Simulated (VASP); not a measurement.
Fe:

```
Fe
1.0
     2.33426    0.00000    0.00000
     0.00000    2.33426    0.00000
     0.00000    0.00000    2.33426
Fe
1
Direct
  0.00000 0.00000 0.00000
```

```yaml
Program: VASP 6.6.1
Task: relaxation of cell and atoms
Functional: r2SCAN
Potentials_or_basis: VASP PAW PBE potentials, release 64 (Fe)
Cutoff: 600 eV
k_mesh: 13 × 13 × 13
Occupations: fermi-dirac, width 0.1 eV
Spin: no spin polarisation
```

At the start: pressure -21.5 GPa; volume 12.72 Å³/atom.

Problem. How do energy, volume and symmetry change on relaxing?

Solution. Over 4 steps the energy falls by 110.4 meV/atom and the volume is 11.25 Å³/atom (-11.6 %); space group Pm-3m (No. 221, to 0.05 Å).

Step by step:
```csv
step,energy change (eV),largest force (eV/Å),pressure (GPa),volume (Å³)
1,0.0000,0.0000,-21.46,12.72
2,0.0506,0.0000,41.38,9.83
3,-0.1103,0.0000,-0.83,11.28
4,-0.1104,0.0000,-0.09,11.25
```

Final structure:
```
Fe
1.0
     2.24059    0.00000    0.00000
     0.00000    2.24059    0.00000
     0.00000    0.00000    2.24059
Fe
1
Direct
  0.00000 0.00000 0.00000
```

Caveat: the PAW data sets were made with another functional, which shifts forces and pressure a little; the run has no spin polarisation.

Cost: the r2SCAN cell relaxation behind this took 52 s of wall time on one MPI rank of Intel Xeon 6975P-C (Granite Rapids). The command was `mpirun -np 1 vasp_std > vasp.out`. The host was shared, so the time is rough.
